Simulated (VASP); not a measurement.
A run of VASP 6.6.1 is set up as follows.

INCAR

```
SYSTEM = TaF
PREC     = Accurate       ! precision mode
ENCUT    = 600            ! plane-wave cutoff, eV
EDIFF    = 1E-7           ! SCF threshold, eV
ISMEAR   = 0              ! smearing method
SIGMA    = 0.2            ! smearing width, eV
LREAL    = .FALSE.        ! projectors in reciprocal space
LASPH    = .TRUE.         ! aspherical terms in the spheres
NELM     = 120            ! most SCF steps
ALGO     = Normal         ! electronic algorithm
ISIF     = 3              ! what is computed and relaxed
LWAVE    = .FALSE.        ! write WAVECAR
LCHARG   = .FALSE.        ! write CHGCAR
GGA      = PE             ! functional
IBRION   = 2              ! ionic algorithm
NSW      = 36             ! ionic steps
EDIFFG   = -0.08          ! ionic threshold
GGA_COMPAT= .FALSE.      
NELMIN   = 4
```

The input KPOINTS:

```
regular mesh
0
G
  6 6 6
  0 0 0
```

POSCAR

```
TaF
1.0
    3.0371657000      0.0000000000      0.0000000000
    0.0000000000      3.0371657000      0.0000000000
    0.0000000000      0.0000000000      3.0769052400
Ta F
1 1
Direct
    0.5000000000      0.5000000000      0.5000000000
    0.0000000000      0.0000000000      0.5000000000
```

Potentials or basis: VASP PAW PBE potentials, release 64 (Ta_pv, F).

The run is started by

```sh
$ cat potpaw_PBE.64/Ta_pv/POTCAR potpaw_PBE.64/F/POTCAR > POTCAR
$ mpirun -np 1 vasp_std > vasp.out
```

(1) Predict the band gap on the k mesh.

(2) Estimate the relaxed cell.

(3) Predict the relaxed volume.

(4) Estimate the space group after relaxing (to 0.1 Å).

Results:

(1) zero (bands 9 and 10 overlap by 2.36 eV).

(2) a = 3.249 Å, b = 3.249 Å, c = 2.641 Å, α = 90.00°, β = 90.00°, γ = 90.00°.

(3) 13.94 Å³/atom.

(4) P4/mmm (No. 123).

Caveat: spin-orbit coupling is left out, which moves the levels of the heavy elements.

The PBE cell relaxation behind this (2 atoms in its input) took 38 s of wall time on one MPI rank of Intel Xeon 8481C. The host was shared with other jobs, which can slow a run.
